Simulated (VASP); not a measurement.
# MnS (P6_3mc) in VASP: notebook, part 2 of 2

VASP 6.6.1. The steps go on from the part before.

## (3) Single point, PBE-based screened hybrid with 25 % exact exchange, collinear spin, antiferromagnetic start

POSCAR reads:

```
MnS
1.0
    3.9998416730     -0.0000000001      0.0000000000
   -1.9999208364      3.4639645000      0.0000000000
    0.0000000000      0.0000000000      6.3555563023
Mn S
2 2
Direct
    0.3333333333      0.6666666667      0.0070008098
    0.6666666667      0.3333333333      0.5070001545
    0.3333333333      0.6666666667      0.3779995829
    0.6666666667      0.3333333333      0.8779994528
```

INCAR.step1 reads:

```
SYSTEM = MnS
ALGO = Normal
EDIFF = 1E-5
ENCUT = 520
GGA = PE
ISIF = 2
ISMEAR = 0
ISPIN = 2
KPAR = 2
LASPH = .True.
LMAXMIX = 4
LORBIT = 11
LREAL = .False.
LWAVE = .True.
MAGMOM = 5 -5 0 0
NBANDS = 31
NELM = 150
PREC = Accurate
SIGMA = 0.05
```

INCAR.step2 reads:

```
SYSTEM = MnS
AEXX = 0.25
ALGO = Normal
EDIFF = 1E-6
ENCUT = 520
GGA = PE
HFSCREEN = 0.15
ISIF = 2
ISMEAR = 0
ISPIN = 2
ISTART = 1
KPAR = 2
LASPH = .True.
LCHARG = .True.
LHFCALC = .True.
LMAXMIX = 4
LORBIT = 11
LREAL = .False.
LVHAR = .True.
LWAVE = .False.
MAGMOM = 5 -5 0 0
NBANDS = 31
NELM = 150
PREC = Accurate
PRECFOCK = Normal
SIGMA = 0.05
```

KPOINTS reads:

```
k-points
0
Gamma
  4 4 2
  0 0 0
```

Potentials or basis: VASP PAW PBE potentials, release 64 (Mn_pv, S).

On the command line:

```sh
> cat potpaw_PBE.64/Mn_pv/POTCAR potpaw_PBE.64/S/POTCAR > POTCAR
> cp INCAR.step1 INCAR
> mpirun -np 2 vasp_std > vasp.out
> cp INCAR.step2 INCAR
> mpirun -np 2 vasp_std > vasp.out
```

Run time: 23 min. Hardware: 2 MPI ranks of Intel Xeon Platinum 8259CL at 2.50GHz (Skylake/Cascade Lake), shared host; peak memory 0.37 GiB.

Results (log left out):

| Item | Value |
| --- | --- |
| Free energy | -42.0402 eV |
| Pressure | 1.4 GPa |
| Largest force | 0.286 eV/Å |
| Band gap on the k mesh | 3.48 eV |
| Net moment | 0.00 μB per cell |
| Site moments | Mn +4.46, -4.46; S -0.02, +0.02 μB |
| Valence electrons inside the program's atomic spheres | Mn 11.35; S 3.81 |

Forces in eV/Å, atoms in the order of the input:
```
Mn   0.000  0.000 -0.286
Mn   0.000  0.000 -0.286
S    0.000  0.000  0.286
S    0.000  0.000  0.286
```

Stress tensor (GPa, compression positive):
```
0.58 0.00 0.00
0.00 0.58 0.00
0.00 0.00 3.15
```

Levels at points of the mesh, in eV from the valence-band top:
Spin up:
```tsv
k point	band 15	band 16	band 17	band 18	band 19	band 20	band 21	band 22	band 23	band 24
(0.00, 0.00, 0.00)	-2.17	-2.17	-0.70	0.00	0.00	3.48	4.48	4.48	4.94	6.13
(0.50, 0.00, 0.00)	-3.01	-2.78	-2.51	-1.76	-1.01	3.63	4.29	4.75	4.81	5.23
(0.00, 0.00, 0.50)	-2.11	-2.11	-1.26	-0.02	-0.02	4.59	4.59	4.71	5.11	5.79
(0.50, 0.00, 0.50)	-3.14	-2.39	-2.30	-1.14	-0.99	3.68	4.17	4.56	4.90	5.11
```
Spin down:
| k point | band 16 | band 17 | band 18 | band 19 | band 20 | band 21 | band 22 | band 23 |
| --- | --- | --- | --- | --- | --- | --- | --- | --- |
| (0.00, 0.00, 0.00) | -2.17 | -0.70 | 0.00 | 0.00 | 3.48 | 4.48 | 4.48 | 4.94 |
| (0.50, 0.00, 0.00) | -2.78 | -2.51 | -1.76 | -1.01 | 3.63 | 4.29 | 4.75 | 4.81 |
| (0.00, 0.00, 0.50) | -2.11 | -1.26 | -0.02 | -0.02 | 4.59 | 4.59 | 4.71 | 5.11 |
| (0.50, 0.00, 0.50) | -2.39 | -2.30 | -1.14 | -0.99 | 3.68 | 4.17 | 4.56 | 4.90 |

Caveat: the k points lie up to 0.49 Å⁻¹ apart; the antiferromagnetic order is the one typed at the start, and another may lie lower; the PAW data sets were made with another functional, which shifts forces and pressure a little. A k mesh can miss the band edges.

## (4) Single point, PBE-based screened hybrid with 45 % exact exchange, collinear spin, antiferromagnetic start

POSCAR is that of step 3.

INCAR.step1 reads:

```
PREC = Accurate
ENCUT = 520
EDIFF = 1E-5
ISMEAR = 0
SIGMA = 0.05
LREAL = False
LASPH = True
NELM = 150
ALGO = Normal
ISIF = 2
LWAVE = True
LCHARG = False
ISPIN = 2
MAGMOM = 5 -5 0 0
LORBIT = 11
LMAXMIX = 4
NBANDS = 31
GGA = PE
KPAR = 2
```

INCAR.step2 reads:

```
PREC = Accurate
ENCUT = 520
EDIFF = 1E-7
ISMEAR = 0
SIGMA = 0.05
LREAL = False
LASPH = True
NELM = 150
ALGO = Normal
ISIF = 2
LWAVE = False
LCHARG = False
ISPIN = 2
MAGMOM = 5 -5 0 0
LORBIT = 11
LMAXMIX = 4
GGA = PE
LHFCALC = True
AEXX = 0.45
HFSCREEN = 0.3
PRECFOCK = Normal
NBANDS = 31
ISTART = 1
KPAR = 2
```

KPOINTS reads:

```
Automatic mesh
0
Gamma
  4 4 2
```

On the command line:

```sh
> cat potpaw_PBE.64/Mn_pv/POTCAR potpaw_PBE.64/S/POTCAR > POTCAR
> cp INCAR.step1 INCAR
> mpirun -np 2 vasp_std > vasp.out
> cp INCAR.step2 INCAR
> mpirun -np 2 vasp_std > vasp.out
```

Run time: 25 min. Hardware: 2 MPI ranks of Intel Xeon Platinum 8259CL at 2.50GHz (Skylake/Cascade Lake), shared host; peak memory 0.37 GiB.

It converged, with:

| Quantity | Value |
| --- | --- |
| Free energy | -49.2060 eV |
| Pressure | 2.9 GPa |
| Largest force | 0.401 eV/Å |
| Band gap on the k mesh | 3.96 eV |
| Net moment | 0.00 μB per cell |
| Site moments | Mn +4.55, -4.55; S -0.01, +0.01 μB |
| Valence electrons inside the program's atomic spheres | Mn 11.35; S 3.83 |

Forces in eV/Å, atoms in the order of the input:
```
Mn   0.000  0.000 -0.401
Mn   0.000  0.000 -0.401
S    0.000  0.000  0.401
S    0.000  0.000  0.401
```

Stress tensor (GPa, compression positive):
```
1.70 0.00 0.00
0.00 1.70 0.00
0.00 0.00 5.16
```

Levels at points of the mesh, in eV from the valence-band top:
Spin up:
| k point | band 16 | band 17 | band 18 | band 19 | band 20 | band 21 | band 22 | band 23 |
| --- | --- | --- | --- | --- | --- | --- | --- | --- |
| (0.00, 0.00, 0.00) | -2.00 | -0.63 | 0.00 | 0.00 | 3.96 | 5.54 | 5.83 | 5.83 |
| (0.50, 0.00, 0.00) | -2.97 | -2.44 | -1.77 | -1.01 | 4.47 | 5.31 | 6.14 | 6.16 |
| (0.00, 0.00, 0.50) | -1.94 | -1.48 | -0.03 | -0.03 | 5.24 | 5.93 | 5.98 | 5.98 |
| (0.50, 0.00, 0.50) | -2.27 | -2.25 | -1.20 | -1.05 | 4.49 | 5.10 | 5.43 | 6.46 |
Spin down:
```
           k point  band 17  band 18  band 19  band 20  band 21  band 22
(0.00, 0.00, 0.00)    -0.63     0.00     0.00     3.96     5.54     5.83
(0.50, 0.00, 0.00)    -2.44    -1.77    -1.01     4.47     5.31     6.14
(0.00, 0.00, 0.50)    -1.48    -0.03    -0.03     5.24     5.93     5.98
(0.50, 0.00, 0.50)    -2.25    -1.20    -1.05     4.49     5.10     5.43
```

Caveat: the k points lie up to 0.49 Å⁻¹ apart; the antiferromagnetic order is the one typed at the start, and another may lie lower; the PAW data sets were made with another functional, which shifts forces and pressure a little.

## (5) Single point, PBE-based global hybrid with 40 % exact exchange, collinear spin, antiferromagnetic start

POSCAR is that of step 4.

INCAR.step1 reads:

```
SYSTEM = MnS
PREC = Accurate
ENCUT = 520
EDIFF = 1E-5
ISMEAR = 0
SIGMA = 0.05
LREAL = .FALSE.
LASPH = .TRUE.
NELM = 150
ALGO = Normal
ISIF = 2
LWAVE = .TRUE.
ISPIN = 2
MAGMOM = 5 -5 0 0
LORBIT = 11
LMAXMIX = 4
NBANDS = 31
GGA = PE
KPAR = 2
```

INCAR.step2 reads:

```
SYSTEM = MnS
PREC = Accurate
ENCUT = 520
EDIFF = 1E-7
ISMEAR = 0
SIGMA = 0.05
LREAL = .FALSE.
LASPH = .TRUE.
NELM = 150
ALGO = Normal
ISIF = 2
LWAVE = .FALSE.
LCHARG = .TRUE.
ISPIN = 2
MAGMOM = 5 -5 0 0
LORBIT = 11
LMAXMIX = 4
GGA = PE
LHFCALC = .TRUE.
AEXX = 0.4
PRECFOCK = Normal
LVHAR = .TRUE.
NBANDS = 31
ISTART = 1
KPAR = 2
```

KPOINTS reads:

```
regular mesh
0
G
  4 4 2
  0 0 0
```

On the command line:

```sh
> cat potpaw_PBE.64/Mn_pv/POTCAR potpaw_PBE.64/S/POTCAR > POTCAR
> cp INCAR.step1 INCAR
> mpirun -np 2 vasp_std > vasp.out
> cp INCAR.step2 INCAR
> mpirun -np 2 vasp_std > vasp.out
```

Wall time 30 min (2 MPI ranks of Intel Xeon Platinum 8259CL at 2.50GHz (Skylake/Cascade Lake), shared host); peak memory 0.27 GiB.

It converged, with:

```yaml
Free_energy: -54.5517 eV
Pressure: 2.1 GPa
Largest_force: 0.377 eV/Å
Band_gap_on_the_k_mesh: 5.26 eV
Net_moment: 0.00 μB per cell
Site_moments: Mn +4.54, -4.54; S -0.01, +0.01 μB
Valence_electrons_inside_the_program's_atomic_spheres: Mn 11.34; S 3.83
```

Forces on the atoms (eV/Å):
```
Mn   0.000  0.000 -0.377
Mn   0.000  0.000 -0.377
S    0.000  0.000  0.377
S    0.000  0.000  0.377
```

Stress tensor (GPa, compression positive):
```
1.04 0.00 0.00
0.00 1.04 0.00
0.00 0.00 4.36
```

Levels at points of the mesh, in eV from the valence-band top:
Spin up:
| k point | band 17 | band 18 | band 19 | band 20 | band 21 | band 22 |
| --- | --- | --- | --- | --- | --- | --- |
| (0.00, 0.00, 0.00) | -0.66 | 0.00 | 0.00 | 5.26 | 6.88 | 7.08 |
| (0.50, 0.00, 0.00) | -2.51 | -1.82 | -1.03 | 5.77 | 6.60 | 7.38 |
| (0.00, 0.00, 0.50) | -1.48 | -0.03 | -0.03 | 6.57 | 7.22 | 7.22 |
| (0.50, 0.00, 0.50) | -2.31 | -1.22 | -1.07 | 5.79 | 6.41 | 6.73 |
Spin down:
```
           k point  band 15  band 16  band 17  band 18  band 19  band 20  band 21  band 22  band 23  band 24
(0.00, 0.00, 0.00)    -2.07    -2.07    -0.66     0.00     0.00     5.26     6.88     7.08     7.08     8.70
(0.50, 0.00, 0.00)    -3.31    -3.01    -2.51    -1.82    -1.03     5.77     6.60     7.38     7.40     7.69
(0.00, 0.00, 0.50)    -2.01    -2.01    -1.48    -0.03    -0.03     6.57     7.22     7.22     7.23     8.05
(0.50, 0.00, 0.50)    -3.60    -2.34    -2.31    -1.22    -1.07     5.79     6.41     6.73     7.67     7.79
```

Caveat: the k points lie up to 0.49 Å⁻¹ apart; the antiferromagnetic order is the one typed at the start, and another may lie lower; the PAW data sets were made with another functional, which shifts forces and pressure a little.

## (6) Single point, PBE-based screened hybrid with 35 % exact exchange, collinear spin, antiferromagnetic start

POSCAR is that of step 5.

INCAR.step1 reads:

```
SYSTEM = MnS
  PREC = Accurate
  ENCUT = 520
  EDIFF = 1E-5
  ISMEAR = 0
  SIGMA = 0.05
  LREAL = .False.
  LASPH = .True.
  NELM = 150
  ALGO = Normal
  ISIF = 2
  LWAVE = .True.
  LCHARG = .False.
  ISPIN = 2
  MAGMOM = 5 -5 0 0
  LORBIT = 11
  LMAXMIX = 4
  NBANDS = 31
  GGA = PE
  KPAR = 2
```

INCAR.step2 reads:

```
SYSTEM = MnS
  PREC = Accurate
  ENCUT = 520
  EDIFF = 1E-6
  ISMEAR = 0
  SIGMA = 0.05
  LREAL = .False.
  LASPH = .True.
  NELM = 150
  ALGO = Normal
  ISIF = 2
  LWAVE = .False.
  LCHARG = .False.
  ISPIN = 2
  MAGMOM = 5 -5 0 0
  LORBIT = 11
  LMAXMIX = 4
  GGA = PE
  LHFCALC = .True.
  AEXX = 0.35
  HFSCREEN = 0.3
  PRECFOCK = Normal
  NBANDS = 31
  ISTART = 1
  KPAR = 2
```

KPOINTS reads:

```
Automatic mesh
0
Gamma
  4 4 2
  0 0 0
```

Potentials or basis: VASP PAW PBE potentials, release 64 (Mn_pv, S).

On the command line:

```sh
> cat potpaw_PBE.64/Mn_pv/POTCAR potpaw_PBE.64/S/POTCAR > POTCAR
> cp INCAR.step1 INCAR
> mpirun -np 2 vasp_std > vasp.out
> cp INCAR.step2 INCAR
> mpirun -np 2 vasp_std > vasp.out
```

Wall time 23 min (2 MPI ranks of Intel Xeon Platinum 8259CL at 2.50GHz (Skylake/Cascade Lake), shared host); peak memory 0.37 GiB.

The run converged. Its results:

```yaml
Free_energy: -44.4373 eV
Pressure: 2.3 GPa
Largest_force: 0.347 eV/Å
Band_gap_on_the_k_mesh: 3.53 eV
Net_moment: 0.00 μB per cell
Site_moments: Mn +4.51, -4.51; S -0.02, +0.02 μB
Valence_electrons_inside_the_program's_atomic_spheres: Mn 11.35; S 3.82
```

Forces in eV/Å, atoms in the order of the input:
```
Mn   0.000  0.000 -0.347
Mn   0.000  0.000 -0.347
S    0.000  0.000  0.347
S    0.000  0.000  0.347
```

Stress tensor (GPa, compression positive):
```
1.26 0.00 0.00
0.00 1.26 0.00
0.00 0.00 4.34
```

Levels at points of the mesh, in eV from the valence-band top:
Spin up:
| k point | band 16 | band 17 | band 18 | band 19 | band 20 | band 21 | band 22 | band 23 |
| --- | --- | --- | --- | --- | --- | --- | --- | --- |
| (0.00, 0.00, 0.00) | -2.07 | -0.66 | 0.00 | 0.00 | 3.53 | 4.94 | 4.94 | 5.06 |
| (0.50, 0.00, 0.00) | -2.87 | -2.46 | -1.76 | -1.01 | 3.86 | 4.63 | 5.25 | 5.26 |
| (0.00, 0.00, 0.50) | -2.01 | -1.36 | -0.02 | -0.02 | 4.79 | 5.07 | 5.07 | 5.37 |
| (0.50, 0.00, 0.50) | -2.32 | -2.27 | -1.17 | -1.02 | 3.91 | 4.47 | 4.80 | 5.45 |
Spin down:
```
           k point  band 17  band 18  band 19  band 20  band 21  band 22
(0.00, 0.00, 0.00)    -0.66     0.00     0.00     3.53     4.94     4.94
(0.50, 0.00, 0.00)    -2.46    -1.76    -1.01     3.86     4.63     5.25
(0.00, 0.00, 0.50)    -1.36    -0.02    -0.02     4.79     5.07     5.07
(0.50, 0.00, 0.50)    -2.27    -1.17    -1.02     3.91     4.47     4.80
```

Caveat: the k points lie up to 0.49 Å⁻¹ apart; the antiferromagnetic order is the one typed at the start, and another may lie lower; the PAW data sets were made with another functional, which shifts forces and pressure a little. A k mesh can miss the band edges.

## (7) Summary

```csv
level,share of exact exchange,screening parameter,gap on the mesh (eV),pressure (GPa),moment (μB),largest force (eV/Å)
PBE0,0.25,-,4.04,1.3,0.00,0.28
PBE-based screened hybrid with 25 % exact exchange,0.25,0.15 1/Å,3.48,1.4,0.00,0.29
PBE-based screened hybrid with 45 % exact exchange,0.45,0.3 1/Å,3.96,2.9,0.00,0.40
PBE-based global hybrid with 40 % exact exchange,0.4,-,5.26,2.1,0.00,0.38
PBE-based screened hybrid with 35 % exact exchange,0.35,0.3 1/Å,3.53,2.3,0.00,0.35
```

Alike in all rows: task single point; potentials or basis VASP PAW PBE potentials, release 64 (Mn_pv, S); spin collinear, antiferromagnetic start; cell as given; k mesh 4 × 4 × 2; cutoff (eV) 520; smearing gaussian 0.05 eV.

Caveats: all runs use coarse meshes; the antiferromagnetic order is the one typed at the start, and another may lie lower; the PAW data sets were made with another functional, which shifts forces and pressure a little.

Total energies depend on the potentials used, so only differences within one code and one set of settings carry meaning.
